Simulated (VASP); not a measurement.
Here is a VASP 6.6.1 calculation.

INCAR

```
SYSTEM = Hf4Si3O16
PREC = Accurate ; ENCUT = 520
EDIFF = 1E-6 ; ISMEAR = -1
SIGMA = 0.01 ; LREAL = .FALSE.
LASPH = .TRUE. ; NELM = 120
ALGO = Normal ; ISIF = 2
LWAVE = .FALSE. ; LCHARG = .FALSE.
GGA = PE ; NBANDS = 91
GGA_COMPAT = .FALSE.
```

Contents of KPOINTS:

```
Automatic mesh
0
Gamma
  1 1 1
  0.25 0.25 0.25
```

The input POSCAR:

```
Hf4Si3O16
1.0
    6.6453439200      0.0000000000      0.0000000000
    0.0000000000      6.6453439200      0.0000000000
    0.0000000000      0.0000000000      6.0143162900
Hf Si O
4 3 16
Direct
    0.0084742040      0.0031385885      0.0108969992
    0.5569182039      0.4697082706      0.5247780209
   -0.0540539368      0.5099901586      0.2292642976
    0.4982226714     -0.0314554074      0.7589404647
    0.3542955832      0.4492193385      0.9577529219
    0.5128536673     -0.0266779270      0.2613868184
   -0.0036547394      0.0064366872      0.5114273762
   -0.0084230404      0.8170468023      0.3394427399
    0.4926067092      0.2854913189      0.8199334325
    0.2493174198      0.4798242256      0.3834944637
    0.6867801057     -0.0289419182      0.0691767742
    0.3234156164     -0.0253099015      0.0850886411
    0.8442171041      0.5005754465      0.5612385244
   -0.0231237091      0.1828954249      0.3181746532
    0.4282172652      0.6440810365      0.8073328315
    0.3051553124      0.5970611977      0.1988560199
    0.8212164887      0.0169289959      0.7036192970
    0.0005512130      0.7011423421      0.9560335245
    0.5116913498      0.1578946120      0.4418086565
    0.1323997690      0.3356383096      0.9793299381
    0.5325068262      0.7957810858      0.4522603849
    0.1873061823      0.0082951312      0.6842719607
    0.6498923234      0.4589475032      0.1808878927
```

Potentials or basis: VASP PAW PBE potentials, release 64 (Hf_pv, Si, O).

Command:

```sh
$ cat potpaw_PBE.64/Hf_pv/POTCAR potpaw_PBE.64/Si/POTCAR potpaw_PBE.64/O/POTCAR > POTCAR
$ mpirun -np 1 vasp_std > vasp.out
```

(1) What does it give for the band gap on the k mesh?

(2) Estimate the pressure.

(3) Predict the largest force.

Results:

(1) 0.01 eV.

(2) -0.7 GPa.

(3) 0.419 eV/Å.

Caveat: spin-orbit coupling is left out, which moves the levels of the heavy elements.

Cost: the PBE single point behind this (23 atoms in its input) took 4.5 min of wall time on one MPI rank of Intel Xeon 8481C. The host was shared with other jobs.
